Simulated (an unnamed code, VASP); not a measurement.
# One calculation of Bi, two programs

Contents of INCAR:

```
ALGO = Normal ; EDIFF = 1E-7
ENCUT = 520 ; GGA = PE
ISIF = 2 ; ISMEAR = -1
LASPH = T ; LCHARG = T
LELF = T ; LREAL = F
LVHAR = T ; LWAVE = F
NBANDS = 22 ; NELM = 100
PREC = Accurate ; SIGMA = 0.03
```

The input KPOINTS:

```
k-points
0
Gamma
  10 10 10
```

The input POSCAR:

```
Bi
1.0
    2.1676733389      1.1877769826      3.8822936669
   -2.3783260179      1.2786969698      3.9732136540
   -0.0265873210     -2.7037139523      4.0064926790
Bi
2
Direct
    0.2338900000      0.2338900000      0.2338900000
    0.7661100000      0.7661100000      0.7661100000
```

Input for the unnamed code:

```yaml
crystal:
  lattice:
    - [2.1676733389, 1.1877769826, 3.8822936669]
    - [-2.3783260179, 1.2786969698, 3.973213654]
    - [-0.026587321, -2.7037139523, 4.006492679]
  atoms:
    - { symbol: Bi, position: [0.23389, 0.23389, 0.23389] }
    - { symbol: Bi, position: [0.76611, 0.76611, 0.76611] }
kpoints:
  mp_grid: { grid: [10, 10, 10] }
scf:
  occupations: { method: fermi_dirac, width: 0.03 }
hamiltonian:
  xc: pbe
  pseudopotentials: { kind: all_electron, lapw: { basis_error: 0.0005 } }
output:
  forces: true
  stress: true
  eigenvalues: true
```

Change from the starting cell: equal xy, yz and zx shear strains of -4 %.

Alike in both runs: task single point; functional PBE; k mesh 10 × 10 × 10; occupations fermi-dirac, width 0.03 eV; no spin polarisation.

|  | VASP | unnamed code |
| --- | --- | --- |
| version | VASP 6.6.1 | unnamed code |
| potentials or method | VASP PAW PBE potentials, release 64 (Bi_d), cutoff 520 eV | all-electron LAPW, scalar-relativistic |

|  | VASP | unnamed code | unnamed code less VASP |
| --- | --- | --- | --- |
| pressure (GPa) | 1.8 | 1.9 | +0.07 |
| traceless stress, the component that is largest in VASP (GPa) | 1.90 | 1.90 | +0.004 |
| rms of the force components (eV/Å) | 0.194 | 0.191 | -0.0028 |

Atom by atom the forces differ by 0.004 eV/Å (rms over components). The unnamed code ran all-electron here, and VASP with PAW potentials.

Neither program's run includes spin-orbit coupling.
